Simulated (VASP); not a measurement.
Here is a VASP 6.6.1 calculation.

Contents of INCAR:

```
SYSTEM = Si3N4
ALGO = Normal ; EDIFF = 1E-6
ENCUT = 600 ; GGA_COMPAT = .False.
ISIF = 2 ; ISMEAR = 0
LASPH = .True. ; LCHARG = .False.
LREAL = .False. ; LWAVE = .False.
NBANDS = 45 ; NELM = 120
PREC = Accurate ; SIGMA = 0.02
```

File KPOINTS:

```
k-points
0
Gamma
  6 6 6
  0 0 0
```

The input POSCAR:

```
Si3N4
1.0
   -3.2212699342      3.2212699342      3.2212699342
    3.2212699342     -3.2212699342      3.2212699342
    3.2212699342      3.2212699342     -3.2212699342
Si N
6 8
Direct
    0.3750000000      0.2500000000      0.6250000000
    0.6250000000      0.3750000000      0.2500000000
    0.8750000000      0.1250000000      0.7500000000
    0.2500000000      0.6250000000      0.3750000000
    0.7500000000      0.8750000000      0.1250000000
    0.1250000000      0.7500000000      0.8750000000
    0.5000000000      1.0000000000      0.0627725936
    0.5627725936      0.5000000000      0.0000000000
    0.9372274064      0.9372274064      0.9372274064
    0.0000000000      0.5627725936      0.5000000000
    0.4372274064      0.4372274064      0.4372274064
    0.0000000000      0.0627725936      0.5000000000
    0.5000000000      0.0000000000      0.5627725936
    0.0627725936      0.5000000000      0.0000000000
```

Potentials or basis: VASP PAW LDA potentials, release 64 (Si, N).

Run with:

```bash
$ cat potpaw_LDA.64/Si/POTCAR potpaw_LDA.64/N/POTCAR > POTCAR
$ mpirun -np 1 vasp_std > vasp.out
```

Task: What does it give for the pressure?

Result: -3.4 GPa.

Task: Predict the band gap on the k mesh.

Result: 3.98 eV (least direct gap 4.15 eV).

Forces on the atoms (eV/Å):
```
Si   0.000  0.000  0.000
Si   0.000  0.000  0.000
Si   0.000  0.000  0.000
Si   0.000  0.000  0.000
Si   0.000  0.000  0.000
Si   0.000  0.000  0.000
N   -0.002 -0.002  0.002
N    0.002 -0.002 -0.002
N    0.002  0.002  0.002
N   -0.002  0.002 -0.002
N    0.002  0.002  0.002
N   -0.002  0.002 -0.002
N   -0.002 -0.002  0.002
N    0.002 -0.002 -0.002
```

Caveat: the cell differs from its parent crystal (strained cell); the cell stands under tension. A k mesh can miss the band edges.

Cost: the LDA single point behind this (14 atoms in its input) took 1.9 min (wall time) on one MPI rank of Intel Xeon 8481C. The host was shared with other jobs.
